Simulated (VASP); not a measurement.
PtSe2: single point with PBEsol

PtSe2:

```xyz
3
Lattice="3.7240 0.0000 0.0000 -1.8620 3.3218 0.0000 0.0000 0.0000 5.0620" Properties=species:S:1:pos:R:3 pbc="T T T"
Pt    0.0000    0.0000    0.0000
Se    0.0000    2.2146    1.2655
Se    1.8620    1.1073    3.7965
```

This cell differs from its parent crystal: strain +0.0300 x Voigt [0, 1, 0, 0, 0, 0].

```json
{
  "Program": "VASP 6.6.1",
  "Task": "single point",
  "Functional": "PBEsol",
  "Potentials or basis": "VASP PAW PBE potentials, release 64 (Pt, Se)",
  "Cutoff": "520 eV",
  "k mesh": "12 × 12 × 10",
  "Occupations": "gaussian, width 0.15 eV",
  "Spin": "no spin polarisation"
}
```

* Pressure: -2.0 GPa
* Largest force: 0.117 eV/Å
* Band gap on the k mesh: zero (bands 11 and 12 overlap by 0.52 eV)

Forces in eV/Å, atoms in the order of the input:
```
Pt   0.000  0.000  0.000
Se   0.000 -0.116  0.006
Se   0.000  0.116 -0.006
```

Stress tensor (GPa, compression positive):
```
-0.19  0.00  0.00
 0.00 -4.19 -1.10
 0.00 -1.10 -1.49
```

Levels at points of the mesh, in eV from the Fermi level:
```tsv
k point	band 9	band 10	band 11	band 12	band 13	band 14
(0.00, 0.00, 0.00)	-1.10	-0.96	0.46	1.35	1.45	3.53
(0.50, 0.00, 0.00)	-3.37	-3.26	-2.86	0.66	2.27	4.56
(0.00, 0.50, 0.00)	-3.30	-3.28	-2.88	0.56	2.37	4.83
(0.00, 0.00, 0.50)	-1.69	-1.53	-1.40	2.18	2.28	4.74
(0.50, 0.00, 0.50)	-3.04	-2.84	-1.28	0.91	1.42	4.48
(0.00, 0.50, 0.50)	-3.15	-2.61	-1.22	1.05	1.36	4.56
```

It took 3.4 min on 1 thread of Intel(R) Xeon(R) Platinum 8488C (Sapphire Rapids) (shared host), peak memory 0.54 GiB.

Caveat: the cell differs from its parent crystal (strain +0.0300 x Voigt [0, 1, 0, 0, 0, 0]); the PAW data sets were made with another functional, which shifts forces and pressure a little; spin-orbit coupling is left out, which moves the levels of the heavy elements.
